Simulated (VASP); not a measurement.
Write the native input for VASP 6.6.1 that does the following.

```
Task                   : single point
Functional             : PBE
Potentials or basis    : VASP PAW PBE potentials, release 64 (Be, Ru_pv)
Cutoff                 : 520 eV
k mesh                 : 12 × 12 × 7
Occupations            : fermi-dirac, width 0.05 eV
Spin                   : no spin polarisation
Dipole correction      : no
Further INCAR settings : ALGO = Fast; EDIFF = 1e-07; NBANDS = 15
```

The structure of BeRu lies in POSCAR:

```
BeRu
1.0
    2.4993717800      0.0000000000      0.0000000000
   -1.2496858900      2.1645194500      0.0000000000
    0.0000000000      0.0000000000      3.7955181000
Be Ru
1 1
Direct
   -0.0429530000      0.0038670000      0.4926470000
    0.6668330000      0.3200500000      0.0023070000
```

This cell differs from its parent crystal: atoms moved at random.

One way to write it, as run:

INCAR

```
PREC = Accurate
ENCUT = 520
EDIFF = 1E-7
ISMEAR = -1
SIGMA = 0.05
LREAL = F
LASPH = T
NELM = 100
ALGO = Fast
ISIF = 2
LWAVE = F
LCHARG = F
GGA = PE
NBANDS = 15
```

KPOINTS

```
Automatic mesh
0
Gamma
  12 12 7
```

Potentials or basis: VASP PAW PBE potentials, release 64 (Be, Ru_pv).

Command:

```bash
$ cat potpaw_PBE.64/Be/POTCAR potpaw_PBE.64/Ru_pv/POTCAR > POTCAR
$ mpirun -np 1 vasp_std > vasp.out
```

Results of the run:

```yaml
Pressure: 37.4 GPa
Largest_force: 0.564 eV/Å
Band_gap_on_the_k_mesh: zero (band 8 reaches 11.45 eV, above the bottom of band 9 at 10.78 eV)
```

Caveat: the cell differs from its parent crystal (atoms moved at random).

Run time: 63 s on 1 thread of Intel(R) Xeon(R) 6975P-C (Granite Rapids), with other jobs on the host, peak memory 0.26 GiB.
